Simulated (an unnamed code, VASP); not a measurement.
**Al2O3: VASP beside the unnamed code**

```
Al O
1.0
     2.36427    1.36501    4.30279
    -2.36427    1.36501    4.30279
     0.00000   -2.73003    4.30279
Al O
4 6
Direct
  0.35202 0.35202 0.35202
  0.14798 0.14798 0.14798
  0.64798 0.64798 0.64798
  0.85202 0.85202 0.85202
  0.55665 0.94335 0.25000
  0.25000 0.55665 0.94335
  0.94335 0.25000 0.55665
  0.44335 0.05665 0.75000
  0.75000 0.44335 0.05665
  0.05665 0.75000 0.44335
```

Change from the starting cell: volume scaled by 0.98, ions relaxed.

Alike in both runs: functional PBE; k mesh 8 × 8 × 8; occupations fermi-dirac, width 0.02 eV; no spin polarisation.

The unnamed code relaxed the structure, and its values are those at the end. VASP's run is a single point on that final structure, the one shown.

|  | VASP | unnamed code |
| --- | --- | --- |
| version | VASP 6.6.1 | unnamed code |
| potentials or method | VASP PAW PBE potentials, release 64 (Al, O) | plane-wave PAW, scalar-relativistic |
| plane-wave cutoff (eV) | 520 | 420 |
| valence electrons in the cell | 48 | 48 |

VASP gave:

| Item | Value |
| --- | --- |
| gap on the k mesh at the Fermi level (eV) | 6.48 |
| pressure (GPa) | 12.7 |
| rms of the force components (eV/Å) | 0.002 |

Question: What did the unnamed code give for the same quantities?

Answer: gap on the k mesh at the Fermi level (eV): 6.48; pressure (GPa): 12.8; rms of the force components (eV/Å): 0.003.

The unnamed code's warnings: stress scf threshold loose.

Time and hardware:

- unnamed code: 6 s of wall time on 4 threads of an Intel Xeon Platinum 8488C (Sapphire Rapids), started by `dft run input.yaml --threads 4 --pin off --max-ram 8192MiB --backend cpu --events-out ev --progress --plain --runs-dir out`.

Each run was timed once on a host shared with other jobs, which can slow it. The unnamed code's time covers its whole relaxation, of 2 steps. The unnamed code was a development build.
